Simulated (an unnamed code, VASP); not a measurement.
## CaO: VASP and the unnamed code over several settings

```
Ca O
1.0
     0.00000    2.40356    2.40356
     2.40356    0.00000    2.40356
     2.40356    2.40356    0.00000
Ca O
1 1
Cartesian
  0.0000 0.0000 0.0000
  2.4036 2.4036 2.4036
```

Single points on this cell with VASP 6.6.1 and the unnamed code. Each row is one pair of runs. Alike in all rows: spin: off.

```tsv
level	k mesh	smearing	VASP's potentials, cutoff	unnamed code's potentials, cutoff	gap on the k mesh at the Fermi level (eV), VASP	gap on the k mesh at the Fermi level (eV), the unnamed code	least direct gap on the mesh (eV), VASP	least direct gap on the mesh (eV), the unnamed code	pressure (GPa), VASP	pressure (GPa), the unnamed code
PBE-based global hybrid	6 × 6 × 6	fermi-dirac, width 0.05 eV	VASP PAW PBE potentials, release 64 (Ca_sv, O), 520 eV	unnamed-code PAW, 420 eV	4.58	4.60	4.98	5.00	1.3	0.7
PBE	6 × 6 × 6	fermi-dirac, width 0.05 eV	VASP PAW PBE potentials, release 64 (Ca_sv, O), 520 eV	unnamed-code PAW, 420 eV	3.64	3.65	4.01	4.03	2.2	1.6
PBE-based screened hybrid	5 × 5 × 5	fermi-dirac, width 0.05 eV	VASP PAW PBE potentials, release 64 (Ca_sv, O), 520 eV	unnamed-code PAW, 420 eV	5.24	?	5.65	?	0.2	?
r2SCAN+rVV10	10 × 10 × 10	tetrahedron	VASP PAW PBE potentials, release 64 (Ca_sv, O_h), 1480 eV	unnamed-code PAW earlier set, 1050 eV	4.16	4.17	4.54	4.54	-1.0	-2.0
```

Question: Fill in what the unnamed code gave in row 3.

Answer: gap on the k mesh at the Fermi level (eV): 5.25; least direct gap on the mesh (eV): 5.66; pressure (GPa): -0.6.

The k mesh is coarse in some rows, so the values compare programs but aren't converged. Noted on the unnamed code's runs: odd divisions of the mesh miss points on the zone boundary, where band edges often lie, so the gap on the mesh can be too wide.

Wall times: unnamed code (4 runs), 1 to 15 s each on 1 to 2 threads. Between them, the runs used 1 to 2 threads of various AMD EPYC, Arm Neoverse and Intel Xeon processors. The hosts were shared with other jobs. The unnamed code was a development build.
